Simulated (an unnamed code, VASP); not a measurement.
**Two plane-wave programs on NiO**

```
CELL_PARAMETERS angstrom
2.12160 2.12160 4.24707
4.24707 2.12160 2.12160
2.12160 4.24707 2.12160
ATOMIC_POSITIONS crystal
Ni 0.00000 0.00000 0.00000
Ni 0.50000 0.50000 0.50000
O 0.25000 0.25000 0.25000
O 0.75000 0.75000 0.75000
```

Alike in both runs: functional PBE; k mesh 6 × 6 × 6; collinear spin; Hubbard terms Ni d U = 6.0 eV.

The unnamed code relaxed the structure, and its values are those at the end. VASP's run is a single point on that final structure, the one shown.

|  | VASP | unnamed code |
| --- | --- | --- |
| version | VASP 6.6.1 | unnamed code |
| potentials or method | VASP PAW PBE potentials, release 64 (Ni_sv_GW, O) | scalar-relativistic, plane waves, PAW |
| plane-wave cutoff (eV) | 700 | 420 |
| occupations | gaussian, width 0.01 eV | fixed |
| valence electrons in the cell | 48 | 48 |

```csv
,VASP,unnamed code,unnamed code less VASP
gap on the k mesh at the Fermi level (eV),2.81,2.77,-0.037
least direct gap on the mesh (eV),3.48,3.55,+0.064
pressure (GPa),-2.1,0.0,+2.06
net moment per atom (μB),0.00,0.00,0.000
size of the moment on the site where the two differ most (μB),1.74,1.68,-0.061
```

Site moments also hang on the region over which each program counts them. The programs project onto different local orbitals, so the same U acts differently, and such runs can settle in different states. The unnamed code's warnings: end state compared, metallic iterate.

How long it took:

|  | unnamed code | VASP |
| --- | --- | --- |
| wall time | 12 s | not given |
| run on | 4 threads | 1 core |
| processor | Intel Xeon 6975P-C (Granite Rapids) | Intel Xeon 6975P-C (Granite Rapids) |
| launch command | `dft run input.yaml --threads 4 --pin off --max-ram 8192MiB --backend cpu --events-out ev --progress --plain --runs-dir out` | `mpirun -np 1 vasp_std > vasp.out` |

Each run was timed once on a shared host, so it is rough. The unnamed code's time covers its whole relaxation, of 10 steps. The unnamed code was a development build. These times show the scale of the cost.
